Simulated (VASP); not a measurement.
# Cu3Te (Pm-3m) in VASP: single point with PBEsol

Aim: the single point of Cu3Te with PBEsol.

Everything below comes from runs of VASP 6.6.1. Logs are shortened: lines on timing, memory, paths and dates and some standing lists are left out, and cuts for length are marked.

## 1. The cell of the first run

It takes space group Pm-3m (No. 221, cubic). The conventional cell has a = 3.947 Å, b = 3.947 Å, c = 3.947 Å, α = 90.00°, β = 90.00°, γ = 90.00°. Within 3.7 Å of Cu (site symmetry 4/mmm) lie 8 Cu at 2.79 Å and 4 Te at 2.79 Å. Te (site symmetry m-3m) has 12 Cu at 2.79 Å within 3.7 Å.

## 2. Single point, PBEsol

Contents of INCAR:

```
PREC = Accurate ; ENCUT = 600
EDIFF = 1E-6 ; ISMEAR = 0
SIGMA = 0.1 ; LREAL = F
LASPH = T ; NELM = 120
ALGO = Normal ; ISIF = 2
LWAVE = F ; LCHARG = F
GGA = PS ; NBANDS = 28
GGA_COMPAT = F
```

Contents of KPOINTS:

```
regular mesh
0
Gamma
  4 4 4
```

Contents of POSCAR:

```
Cu3Te
1.0
    3.9466620000      0.0000000000      0.0000000000
    0.0000000000      3.9466620000      0.0000000000
    0.0000000000      0.0000000000      3.9466620000
Cu Te
3 1
Direct
    0.0000000000      0.5000000000      0.5000000000
    0.5000000000      0.0000000000      0.5000000000
    0.5000000000      0.5000000000      0.0000000000
    0.0000000000      0.0000000000      0.0000000000
```

Potentials or basis: VASP PAW PBE potentials, release 64 (Cu, Te).

Run with:

```bash
$ cat potpaw_PBE.64/Cu/POTCAR potpaw_PBE.64/Te/POTCAR > POTCAR
$ mpirun -np 1 vasp_std > vasp.out
```

OUTCAR:

```text
PREC = Accurate
   ENCUT = 600
   EDIFF = 1E-6
   ISMEAR = 0
   LREAL = F
   LASPH = T
   NELM = 120
   ISIF = 2
   GGA = PS

 ion  position               nearest neighbor table
   1  0.000  0.500  0.500-   2 2.79   3 2.79   4 2.79   3 2.79   4 2.79   2 2.79   4 2.79   4 2.79
                             2 2.79   3 2.79   3 2.79   2 2.79
   2  0.500  0.000  0.500-   1 2.79   3 2.79   4 2.79   3 2.79   4 2.79   1 2.79   3 2.79   3 2.79
                             1 2.79   4 2.79   4 2.79   1 2.79
   3  0.500  0.500  0.000-   1 2.79   2 2.79   4 2.79   1 2.79   2 2.79   2 2.79   4 2.79   2 2.79
                             1 2.79   4 2.79   1 2.79   4 2.79
   4  0.000  0.000  0.000-   1 2.79   2 2.79   3 2.79   1 2.79   2 2.79   1 2.79   3 2.79   1 2.79
                             2 2.79   3 2.79   2 2.79   3 2.79

  LATTYP: Found a simple cubic cell.
 ALAT       =     3.9466620000

  Lattice vectors:

 A1 = (   3.9466620000,   0.0000000000,   0.0000000000)
 A2 = (   0.0000000000,   3.9466620000,   0.0000000000)
 A3 = (   0.0000000000,   0.0000000000,   3.9466620000)

Analysis of symmetry for initial positions (statically):
=====================================================================
 Subroutine PRICEL returns:
 Original cell was already a primitive cell.

 Routine SETGRP: Setting up the symmetry group for a
 simple cubic supercell.

 Subroutine GETGRP returns: Found 48 space group operations
 (whereof 48 operations were pure point group operations)
 out of a pool of 48 trial point group operations.

The static configuration has the point symmetry O_h .

Analysis of symmetry for dynamics (positions and initial velocities):
=====================================================================
 Subroutine PRICEL returns:
 Original cell was already a primitive cell.

 Routine SETGRP: Setting up the symmetry group for a
 simple cubic supercell.

 Subroutine GETGRP returns: Found 48 space group operations
 (whereof 48 operations were pure point group operations)
 out of a pool of 48 trial point group operations.

The dynamic configuration has the point symmetry O_h .

 Subroutine INISYM returns: Found 48 space group operations
 (whereof 48 operations are pure point group operations),
 and found     1 'primitive' translations

----------------------------------------------------------------------------------------

                                     Primitive cell

  volume of cell :      61.4738

  direct lattice vectors                    reciprocal lattice vectors
     3.946662000  0.000000000  0.000000000     0.253378678  0.000000000  0.000000000
     0.000000000  3.946662000  0.000000000     0.000000000  0.253378678  0.000000000
     0.000000000  0.000000000  3.946662000     0.000000000  0.000000000  0.253378678

  length of vectors
     3.946662000  3.946662000  3.946662000     0.253378678  0.253378678  0.253378678

  position of ions in fractional coordinates (direct lattice)
     0.000000000  0.500000000  0.500000000
     0.500000000  0.000000000  0.500000000
     0.500000000  0.500000000  0.000000000
     0.000000000  0.000000000  0.000000000

  ion indices of the primitive-cell ions
   primitive index   ion index
                 1           1
                 2           2
                 3           3
                 4           4

----------------------------------------------------------------------------------------

 KPOINTS: regular mesh

Automatic generation of k-mesh.
 Grid dimensions read from file:
 generate k-points for:    4    4    4

 Generating k-lattice:

  Cartesian coordinates                     Fractional coordinates (reciprocal lattice)
     0.063344669  0.000000000  0.000000000     0.250000000  0.000000000  0.000000000
     0.000000000  0.063344669  0.000000000     0.000000000  0.250000000  0.000000000
     0.000000000  0.000000000  0.063344669     0.000000000  0.000000000  0.250000000

  Length of vectors
     0.063344669  0.063344669  0.063344669

  Shift w.r.t. Gamma in fractional coordinates (k-lattice)
     0.000000000  0.000000000  0.000000000

 Subroutine IBZKPT returns following result:
 ===========================================

 Found     10 irreducible k-points:

 Following reciprocal coordinates:
            Coordinates               Weight
  0.000000  0.000000  0.000000      1.000000
  0.250000  0.000000  0.000000      6.000000
  0.500000  0.000000  0.000000      3.000000
  0.250000  0.250000  0.000000     12.000000
  0.500000  0.250000  0.000000     12.000000
  0.500000  0.500000  0.000000      3.000000
  0.250000  0.250000  0.250000      8.000000
  0.500000  0.250000  0.250000     12.000000
  0.500000  0.500000  0.250000      6.000000
  0.500000  0.500000  0.500000      1.000000
   k-points           NKPTS =     10   k-points in BZ     NKDIM =     10   number of bands    NBANDS=     28
   number of dos      NEDOS =    301   number of ions     NIONS =      4
   total plane-waves  NPLWV =  32768
   dimension x,y,z NGX =    32 NGY =   32 NGZ =   32
   dimension x,y,z NGXF=    64 NGYF=   64 NGZF=   64
   ions per type =               3   1
   NGX,Y,Z   is equivalent  to a cutoff of  13.48, 13.48, 13.48 a.u.
   NGXF,Y,Z  is equivalent  to a cutoff of  26.96, 26.96, 26.96 a.u.
 SYSTEM =  unknown system
   PREC   = accura    normal or accurate (medium, high low for compatibility)
   ISTART =      0    job   : 0-new  1-cont  2-samecut
   ICHARG =      2    charge: 1-file 2-atom 10-const
   ISPIN  =      1    spin polarized calculation?
   LNONCOLLINEAR =      F non collinear calculations
   LSORBIT =      F    spin-orbit coupling
   LASPH  =      T    aspherical Exc in radial PAW
   ENCUT  =  600.0 eV  44.10 Ry    6.64 a.u.   7.88  7.88  7.88*2*pi/ulx,y,z
   NELM   =    120;   NELMIN=  2; NELMDL= -5     # of ELM steps
   EDIFF  = 0.1E-05   stopping-criterion for ELM
   LREAL  =      F    real-space projection
   EDIFFG = 0.1E-04   stopping-criterion for IOM
   NSW    =      0    number of steps for IOM
   IBRION =     -1    ionic relax: 0-MD 1-quasi-New 2-CG
   NFREE  =      0    steps in history (QN), initial steepest desc. (CG)
   ISIF   =      2    stress and relaxation
   ISYM   =      2    0-nonsym 1-usesym 2-fastsym
   POTIM  = 0.5000    time-step for ionic-motion
   TEBEG  =    0.0;   TEEND  =   0.0 temperature during run
   PSTRESS=    0.0 pullay stress
   NELECT =      39.0000    total number of electrons
   NUPDOWN=      -1.0000    fix difference up-down
   EMIN   =  10.00;   EMAX   =-10.00  energy-range for DOS
   EFERMI =   0.00;   METHOD = LEGACY
   ISMEAR =     0;   SIGMA  =   0.10  broadening in eV -4-tet -1-fermi 0-gaus
   EFERMI_NEDOS =   21; number of points for ismear=-14 and -15
   IALGO  =     38    algorithm
   IMIX   =      4    mixing-type and parameters
     AMIX     =   0.40;   BMIX     =  1.00
     AMIX_MAG =   1.60;   BMIX_MAG =  1.00
  volume/ion in A,a.u.               =      15.37       103.71
  Fermi-wavevector in a.u.,A,eV,Ry     =   1.406694  2.658267 26.923062  1.978789
  Thomas-Fermi vector in A             =   2.529029
   LORBIT       =      0    0 simple, 1 ext, 2 COOP (PROOUT), +10 PAW based schemes
   GGA     = PS    functional components
   LHFCALC =     F    Hartree Fock is set to
   AEXX    =    0.0000 exact exchange contribution
   IVDW    =     0    specifies the selected vdW correction
   LEPSILON=     F    determine dielectric tensor
   LRPA    =     F    only Hartree local field effects (RPA)
 non-spin polarized calculation
 Gauss-broadening in eV      SIGMA  =   0.10
  energy-cutoff  :      600.00
  volume of cell :       61.47
 maximum number of plane-waves:      2103
 NGX is ok and might be reduce to    32

 number of electron      39.0000049 magnetization

 Free energy of the ion-electron system (eV)
  ---------------------------------------------------
  ext. energy  EPLUGINS =         0.00000000
  ---------------------------------------------------
  free energy    TOTEN  =       -15.75276385 eV

  energy without entropy =      -15.74330228  energy(sigma->0) =      -15.74803307

 E-fermi :   8.7000     XC(G=0): -11.9391

 val. band max:        8.5794059996   @ k =   0.5000   0.0000   0.0000
 cond. band min:       8.7447649424   @ k =   0.5000   0.2500   0.0000
 fundamental gap:      0.1653589428
 Fermi energy:         8.7000154828

 k-point     1 :       0.0000    0.0000    0.0000
  band No.  band energies     occupation
      1      -5.2829      2.00000
      2       3.6103      2.00000
      3       4.3541      2.00000
      4       4.3541      2.00000
      5       4.6883      2.00000
      6       4.6883      2.00000
[... 20 lines left out ...]
     27      17.1301      0.00000
     28      17.1301      0.00000

 k-point     2 :       0.2500    0.0000    0.0000
  band No.  band energies     occupation
      1      -4.8956      2.00000
      2       1.9167      2.00000
      3       4.1174      2.00000
      4       4.1807      2.00000
      5       4.1807      2.00000
      6       4.6414      2.00000
[... 20 lines left out ...]
     27      16.9005      0.00000
     28      16.9005      0.00000

 k-point     3 :       0.5000    0.0000    0.0000
  band No.  band energies     occupation
      1      -4.3761      2.00000
      2       0.3732      2.00000
      3       3.9031      2.00000
      4       3.9031      2.00000
      5       4.4941      2.00000
      6       4.9098      2.00000
[... 20 lines left out ...]
     27      18.1778      0.00000
     28      19.6758      0.00000

 k-point     4 :       0.2500    0.2500    0.0000
  band No.  band energies     occupation
      1      -4.5373      2.00000
      2       2.0146      2.00000
      3       2.5572      2.00000
      4       3.9761      2.00000
      5       4.4271      2.00000
      6       4.7583      2.00000
[... 144 lines left out ...]
     27      18.2267      0.00000
     28      19.8214      0.00000

 k-point     9 :       0.5000    0.5000    0.2500
  band No.  band energies     occupation
      1      -3.4977      2.00000
      2       2.0993      2.00000
      3       2.0993      2.00000
      4       3.4785      2.00000
      5       4.2303      2.00000
      6       4.8325      2.00000
[... 20 lines left out ...]
     27      20.5192      0.00000
     28      20.5205      0.00000

 k-point    10 :       0.5000    0.5000    0.5000
  band No.  band energies     occupation
      1      -3.2838      2.00000
      2       3.0898      2.00000
      3       3.0898      2.00000
      4       3.0898      2.00000
      5       4.0964      2.00000
      6       4.0964      2.00000
[... 20 lines left out ...]
     27      22.5680      0.00000
     28      22.5680      0.00000

------------------------ aborting loop because EDIFF is reached ----------------------------------------

  FORCE on cell =-STRESS in cart. coord.  units (eV):
  Direction    XX          YY          ZZ          XY          YZ          ZX
  --------------------------------------------------------------------------------------
  -------------------------------------------------------------------------------------
  Total       -1.5311851     -1.5311851     -1.5311851     -0.0000000      0.0000000     -0.0000000
  in kB      -39.9069435    -39.9069435    -39.9069435     -0.0000000      0.0000000     -0.0000000
  external PRESSURE =     -39.9069435 kB  Pullay stress =       0.0000000 kB

 VOLUME and BASIS-vectors are now :
 -----------------------------------------------------------------------------
  energy-cutoff  :      600.00
  volume of cell :       61.47
      direct lattice vectors                 reciprocal lattice vectors
     3.946662000  0.000000000  0.000000000     0.253378678  0.000000000  0.000000000
     0.000000000  3.946662000  0.000000000     0.000000000  0.253378678  0.000000000
     0.000000000  0.000000000  3.946662000     0.000000000  0.000000000  0.253378678

 POSITION                                       TOTAL-FORCE (eV/Angst)
 -----------------------------------------------------------------------------------
      0.00000      1.97333      1.97333         0.000000      0.000000      0.000000
      1.97333      0.00000      1.97333         0.000000      0.000000      0.000000
      1.97333      1.97333      0.00000         0.000000      0.000000      0.000000
      0.00000      0.00000      0.00000         0.000000      0.000000      0.000000
 -----------------------------------------------------------------------------------
    total drift:                                0.000000     -0.000000     -0.000000

  FREE ENERGIE OF THE ION-ELECTRON SYSTEM (eV)
  ---------------------------------------------------
  free  energy   TOTEN  =       -15.7527638543 eV

  energy  without entropy=      -15.7433022832  energy(sigma->0) =      -15.74803307
```

Wall time 30 s (1 thread of Intel Xeon 8481C, shared host); peak memory 0.18 GiB.

Results:

| Quantity | Value |
| --- | --- |
| Free energy | -15.7528 eV |
| Pressure | -4.0 GPa |
| Band gap on the k mesh | zero (an odd number of electrons rules out a gap without spin polarisation) |

Levels at points of the mesh, in eV from the Fermi level:
| k point | band 16 | band 17 | band 18 | band 19 | band 20 | band 21 | band 22 | band 23 | band 24 | band 25 |
| --- | --- | --- | --- | --- | --- | --- | --- | --- | --- | --- |
| (0.00, 0.00, 0.00) | -2.39 | -2.20 | -2.20 | -2.20 | -1.23 | 2.63 | 2.63 | 6.05 | 6.05 | 6.05 |
| (0.50, 0.00, 0.00) | -2.52 | -2.20 | -0.47 | -0.47 | -0.12 | 2.68 | 2.68 | 3.07 | 3.34 | 4.63 |
| (0.50, 0.50, 0.00) | -2.85 | -2.70 | -1.95 | -1.95 | 0.78 | 2.42 | 4.75 | 4.75 | 4.96 | 4.96 |
| (0.50, 0.50, 0.50) | -2.53 | -2.33 | -2.33 | -2.33 | -1.50 | 0.44 | 0.44 | 0.44 | 10.72 | 10.72 |

Caveat: the k points lie up to 0.40 Å⁻¹ apart, too coarse for converged energies and pressures of a metal; the PAW data sets were made with another functional, which shifts forces and pressure a little; spin-orbit coupling is left out, which moves the levels of the heavy elements.

The gap in the log of VASP goes by the Fermi energy; the results here count the filled bands.